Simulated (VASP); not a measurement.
# CaF3 (I4/mmm) in VASP: a series of runs, part 2 of 2

VASP 6.6.1. The steps go on from the part before.

## Step 5: Single point, PBEsol (volume scaled by 1.06)

INCAR

```
PREC = Accurate
ENCUT = 520
EDIFF = 1E-6
ISMEAR = -1
SIGMA = 0.05
LREAL = False
LASPH = True
NELM = 100
ALGO = Normal
ISIF = 2
LWAVE = False
LCHARG = False
GGA = PS
NBANDS = 24
```

KPOINTS

```
Automatic mesh
0
Gamma
  10 10 10
```

POSCAR

```
CaF3
1.0
   -1.9366597322      1.9366597322      3.2858889094
    1.9366597322     -1.9366597322      3.2858889094
    1.9366597322      1.9366597322     -3.2858889094
Ca F
1 3
Direct
    0.0000000000      0.0000000000      0.0000000000
    0.5000000000      0.5000000000      0.0000000000
    0.2500000000      0.7500000000      0.5000000000
    0.7500000000      0.2500000000      0.5000000000
```

Potentials or basis: VASP PAW PBE potentials, release 64 (Ca_sv, F).

Run with:

```bash
cat potpaw_PBE.64/Ca_sv/POTCAR potpaw_PBE.64/F/POTCAR > POTCAR
mpirun -np 1 vasp_std > vasp.out
```

OUTCAR:

```text
PREC = Accurate
   ENCUT = 520
   EDIFF = 1E-6
   ISMEAR = -1
   LREAL = False
   LASPH = True
   NELM = 100
   ISIF = 2
   GGA = PS

 ion  position               nearest neighbor table
   1  0.000  0.000  0.000-   3 2.54   4 2.54   3 2.54   4 2.54   4 2.54   3 2.54   4 2.54   3 2.54

   2  0.500  0.500  0.000-
   3  0.250  0.750  0.500-   1 2.54   1 2.54   1 2.54   1 2.54
   4  0.750  0.250  0.500-   1 2.54   1 2.54   1 2.54   1 2.54

  LATTYP: Found a body centered tetragonal cell.
 ALAT       =     3.8733194644
 C/A-ratio  =     1.6966784897

  Lattice vectors:

 A1 = (  -1.9366597322,   1.9366597322,   3.2858889094)
 A2 = (   1.9366597322,  -1.9366597322,   3.2858889094)
 A3 = (   1.9366597322,   1.9366597322,  -3.2858889094)

Analysis of symmetry for initial positions (statically):
=====================================================================
 Subroutine PRICEL returns:
 Original cell was already a primitive cell.

 Routine SETGRP: Setting up the symmetry group for a
 body centered tetragonal supercell.

 Subroutine GETGRP returns: Found 16 space group operations
 (whereof 16 operations were pure point group operations)
 out of a pool of 16 trial point group operations.

The static configuration has the point symmetry D_4h.

Analysis of symmetry for dynamics (positions and initial velocities):
=====================================================================
 Subroutine PRICEL returns:
 Original cell was already a primitive cell.

 Routine SETGRP: Setting up the symmetry group for a
 body centered tetragonal supercell.

 Subroutine GETGRP returns: Found 16 space group operations
 (whereof 16 operations were pure point group operations)
 out of a pool of 16 trial point group operations.

The dynamic configuration has the point symmetry D_4h.

 Subroutine INISYM returns: Found 16 space group operations
 (whereof 16 operations are pure point group operations),
 and found     1 'primitive' translations

----------------------------------------------------------------------------------------

                                     Primitive cell

  volume of cell :      49.2969

  direct lattice vectors                    reciprocal lattice vectors
    -1.936659732  1.936659732  3.285888909     0.000000000  0.258176484  0.152165826
     1.936659732 -1.936659732  3.285888909     0.258176484  0.000000000  0.152165826
     1.936659732  1.936659732 -3.285888909     0.258176484  0.258176484  0.000000000

  length of vectors
     4.277659145  4.277659145  4.277659145     0.299682391  0.299682391  0.365116685

  position of ions in fractional coordinates (direct lattice)
     0.000000000  0.000000000  0.000000000
     0.500000000  0.500000000  0.000000000
     0.250000000  0.750000000  0.500000000
     0.750000000  0.250000000  0.500000000

  ion indices of the primitive-cell ions
   primitive index   ion index
                 1           1
                 2           2
                 3           3
                 4           4

----------------------------------------------------------------------------------------

 KPOINTS: Automatic mesh

Automatic generation of k-mesh.
 Grid dimensions read from file:
 generate k-points for:   10   10   10

 Generating k-lattice:

  Cartesian coordinates                     Fractional coordinates (reciprocal lattice)
     0.000000000  0.025817648  0.015216583     0.100000000  0.000000000  0.000000000
     0.025817648  0.000000000  0.015216583     0.000000000  0.100000000  0.000000000
     0.025817648  0.025817648  0.000000000     0.000000000  0.000000000  0.100000000

  Length of vectors
     0.029968239  0.029968239  0.036511668

  Shift w.r.t. Gamma in fractional coordinates (k-lattice)
     0.000000000  0.000000000  0.000000000

 Subroutine IBZKPT returns following result:
 ===========================================

 Found    102 irreducible k-points:

 Following reciprocal coordinates:
            Coordinates               Weight
  0.000000  0.000000  0.000000      1.000000
  0.100000  0.000000 -0.000000      8.000000
  0.200000  0.000000 -0.000000      8.000000
  0.300000  0.000000  0.000000      8.000000
  0.400000 -0.000000  0.000000      8.000000
  0.500000 -0.000000  0.000000      4.000000
[... 16 lines left out ...]
  0.300000  0.300000  0.000000      8.000000
  0.400000  0.300000  0.000000     16.000000
 [... further k-points ...]
   k-points           NKPTS =    102   k-points in BZ     NKDIM =    102   number of bands    NBANDS=     24
   number of dos      NEDOS =    301   number of ions     NIONS =      4
   total plane-waves  NPLWV =  32768
   dimension x,y,z NGX =    32 NGY =   32 NGZ =   32
   dimension x,y,z NGXF=    64 NGYF=   64 NGZF=   64
   ions per type =               1   3
   NGX,Y,Z   is equivalent  to a cutoff of  12.44, 12.44, 12.44 a.u.
   NGXF,Y,Z  is equivalent  to a cutoff of  24.87, 24.87, 24.87 a.u.
 SYSTEM =  unknown system
   PREC   = accura    normal or accurate (medium, high low for compatibility)
   ISTART =      0    job   : 0-new  1-cont  2-samecut
   ICHARG =      2    charge: 1-file 2-atom 10-const
   ISPIN  =      1    spin polarized calculation?
   LNONCOLLINEAR =      F non collinear calculations
   LSORBIT =      F    spin-orbit coupling
   LASPH  =      T    aspherical Exc in radial PAW
   ENCUT  =  520.0 eV  38.22 Ry    6.18 a.u.   7.95  7.95  7.95*2*pi/ulx,y,z
   NELM   =    100;   NELMIN=  2; NELMDL= -5     # of ELM steps
   EDIFF  = 0.1E-05   stopping-criterion for ELM
   LREAL  =      F    real-space projection
   EDIFFG = 0.1E-04   stopping-criterion for IOM
   NSW    =      0    number of steps for IOM
   IBRION =     -1    ionic relax: 0-MD 1-quasi-New 2-CG
   NFREE  =      0    steps in history (QN), initial steepest desc. (CG)
   ISIF   =      2    stress and relaxation
   ISYM   =      2    0-nonsym 1-usesym 2-fastsym
   POTIM  = 0.5000    time-step for ionic-motion
   TEBEG  =    0.0;   TEEND  =   0.0 temperature during run
   PSTRESS=    0.0 pullay stress
   NELECT =      31.0000    total number of electrons
   NUPDOWN=      -1.0000    fix difference up-down
   EMIN   =  10.00;   EMAX   =-10.00  energy-range for DOS
   EFERMI =   0.00;   METHOD = LEGACY
   ISMEAR =    -1;   SIGMA  =   0.05  broadening in eV -4-tet -1-fermi 0-gaus
   EFERMI_NEDOS =   21; number of points for ismear=-14 and -15
   IALGO  =     38    algorithm
   IMIX   =      4    mixing-type and parameters
     AMIX     =   0.40;   BMIX     =  1.00
     AMIX_MAG =   1.60;   BMIX_MAG =  1.00
  volume/ion in A,a.u.               =      12.32        83.17
  Fermi-wavevector in a.u.,A,eV,Ry     =   1.402563  2.650459 26.765130  1.967182
  Thomas-Fermi vector in A             =   2.525312
   LORBIT       =      0    0 simple, 1 ext, 2 COOP (PROOUT), +10 PAW based schemes
   GGA     = PS    functional components
   LHFCALC =     F    Hartree Fock is set to
   AEXX    =    0.0000 exact exchange contribution
   IVDW    =     0    specifies the selected vdW correction
   LEPSILON=     F    determine dielectric tensor
   LRPA    =     F    only Hartree local field effects (RPA)
 non-spin polarized calculation
  energy-cutoff  :      520.00
  volume of cell :       49.30
 maximum number of plane-waves:      1342
   NGX = 15   NGY = 15   NGZ = 15

 number of electron      30.9999969 magnetization

 Free energy of the ion-electron system (eV)
  ---------------------------------------------------
  ext. energy  EPLUGINS =         0.00000000
  ---------------------------------------------------
  free energy    TOTEN  =       -18.61983803 eV

  energy without entropy =      -18.53126324  energy(sigma->0) =      -18.57555063

 E-fermi :  -1.0765     XC(G=0): -10.3981

 val. band max:       -1.0778275260   @ k =   0.0000   0.0000   0.0000
 cond. band min:      -1.0763329317   @ k =  -0.2000   0.2000   0.0000
 fundamental gap:      0.0014945943
 Fermi energy:        -1.0764640395

 k-point     1 :       0.0000    0.0000    0.0000
  band No.  band energies     occupation
      1     -37.8092      2.00000
      2     -21.4833      2.00000
      3     -20.3688      2.00000
      4     -20.1507      2.00000
      5     -18.8174      2.00000
      6     -18.8174      2.00000
[... 16 lines left out ...]
     23      15.5345      0.00000
     24      17.1716      0.00000
[... 598 lines left out ...]
      2     -21.0307      2.00000
      3     -20.8269      2.00000
      4     -20.5839      2.00000
      5     -18.8449      2.00000
      6     -18.6983      2.00000
[... 16 lines left out ...]
     23      13.1857      0.00000
     24      14.3829      0.00000

 [... further k-points ...]
[... 5 lines left out ...]
  --------------------------------------------------------------------------------------
  -------------------------------------------------------------------------------------
  Total       -2.0468339     -2.0468339     -2.4818346      0.0000000      0.0000000      0.0000000
  in kB      -66.5232815    -66.5232815    -80.6610554      0.0000000      0.0000000      0.0000000
  external PRESSURE =     -71.2358728 kB  Pullay stress =       0.0000000 kB

 VOLUME and BASIS-vectors are now :
 -----------------------------------------------------------------------------
  energy-cutoff  :      520.00
  volume of cell :       49.30
      direct lattice vectors                 reciprocal lattice vectors
    -1.936659732  1.936659732  3.285888909     0.000000000  0.258176484  0.152165826
     1.936659732 -1.936659732  3.285888909     0.258176484  0.000000000  0.152165826
     1.936659732  1.936659732 -3.285888909     0.258176484  0.258176484  0.000000000

 POSITION                                       TOTAL-FORCE (eV/Angst)
 -----------------------------------------------------------------------------------
      0.00000      0.00000      0.00000         0.000000      0.000000      0.000000
      0.00000      0.00000      3.28589         0.000000      0.000000      0.000000
      1.93666     -0.00000      1.64294         0.000000     -0.000000     -0.000000
     -0.00000      1.93666      1.64294        -0.000000      0.000000      0.000000
 -----------------------------------------------------------------------------------
    total drift:                               -0.000000     -0.000000      0.000000

  FREE ENERGIE OF THE ION-ELECTRON SYSTEM (eV)
  ---------------------------------------------------
  free  energy   TOTEN  =       -18.6198380302 eV

  energy  without entropy=      -18.5312632375  energy(sigma->0) =      -18.57555063
```

OSZICAR:

```text
N       E                     dE             d eps       ncg     rms          rms(c)
DAV:   1     0.260810041259E+03    0.26081E+03   -0.16908E+04  4896   0.130E+03
DAV:   2    -0.558138611735E+01   -0.26639E+03   -0.25545E+03  6368   0.351E+02
DAV:   3    -0.189167805882E+02   -0.13335E+02   -0.13208E+02  5936   0.810E+01
DAV:   4    -0.192581615378E+02   -0.34138E+00   -0.34096E+00  6856   0.108E+01
DAV:   5    -0.192596296847E+02   -0.14681E-02   -0.14680E-02  5840   0.737E-01    0.748E+00
DAV:   6    -0.192855192864E+02   -0.25890E-01   -0.11613E+01  5520   0.160E+01    0.769E+00
DAV:   7    -0.186586343016E+02    0.62688E+00   -0.43080E+00  5520   0.108E+01    0.293E+00
DAV:   8    -0.186193748113E+02    0.39259E-01   -0.29559E-01  5720   0.339E+00    0.130E+00
DAV:   9    -0.186206364545E+02   -0.12616E-02   -0.46847E-02  5888   0.164E+00    0.481E-01
DAV:  10    -0.186196075715E+02    0.10289E-02   -0.34521E-03  6432   0.352E-01    0.194E-01
DAV:  11    -0.186197311936E+02   -0.12362E-03   -0.11178E-03  6008   0.182E-01    0.508E-02
DAV:  12    -0.186198584616E+02   -0.12727E-03   -0.41984E-04  6072   0.120E-01    0.661E-02
DAV:  13    -0.186198476529E+02    0.10809E-04   -0.32718E-04  6240   0.849E-02    0.398E-02
DAV:  14    -0.186198376066E+02    0.10046E-04   -0.31996E-05  5728   0.285E-02    0.853E-03
DAV:  15    -0.186198380302E+02   -0.42362E-06   -0.56366E-06  4728   0.134E-02
   1 F= -.18619838E+02 E0= -.18575551E+02  d E =-.885748E-01
```

stdout:

```text
POSCAR found type information on POSCAR CaF
 POSCAR found :  2 types and       4 ions
 scaLAPACK will be used
 -----------------------------------------------------------------------------
|                                                                             |
|                                                                             |
|     You enforced a specific xc type in the INCAR file but a different       |
|     I HOPE YOU KNOW WHAT YOU ARE DOING!                                     |
|                                                                             |
 -----------------------------------------------------------------------------

 LDA part: xc-table for (Slater+PW92), standard interpolation
 POSCAR, INCAR and KPOINTS ok, starting setup
 FFT: planning ... GRIDC
 FFT: planning ... GRID_SOFT
 FFT: planning ... GRID
 WAVECAR not read
 entering main loop
```

Wall time 45 s (1 thread of Intel Xeon 6975P-C (Granite Rapids), shared host); peak memory 0.24 GiB.

Results:

| Property | Result |
| --- | --- |
| Free energy | -18.6198 eV |
| Pressure | -7.1 GPa |

Caveat: the PAW data sets were made with another functional, which shifts forces and pressure a little; an odd number of electrons without spin polarisation forces a metal; a magnetic or distorted state may lie lower.

## Step 6: Summary

```tsv
cell	gap on the mesh (eV)	pressure (GPa)
a = 4.195 Å, angles 126.2, 126.2, 79.6°, 4 atoms	none	-3.7
a = 4.223 Å, angles 126.2, 126.2, 79.6°, 4 atoms	none	-5.0
a = 4.251 Å, angles 126.2, 126.2, 79.6°, 4 atoms	none	-6.1
a = 4.278 Å, angles 126.2, 126.2, 79.6°, 4 atoms	none	-7.1
```

Alike in all rows: task single point; level PBEsol; potentials or basis VASP PAW PBE potentials, release 64 (Ca_sv, F); no spin polarisation; k mesh 10 × 10 × 10; cutoff (eV) 520; smearing fermi-dirac 0.05 eV.

Caveats: the PAW data sets were made with another functional, which shifts forces and pressure a little; an odd number of electrons without spin polarisation forces a metal; a magnetic or distorted state may lie lower.

Total energies depend on the potentials used, so only differences within one code and one set of settings carry meaning.
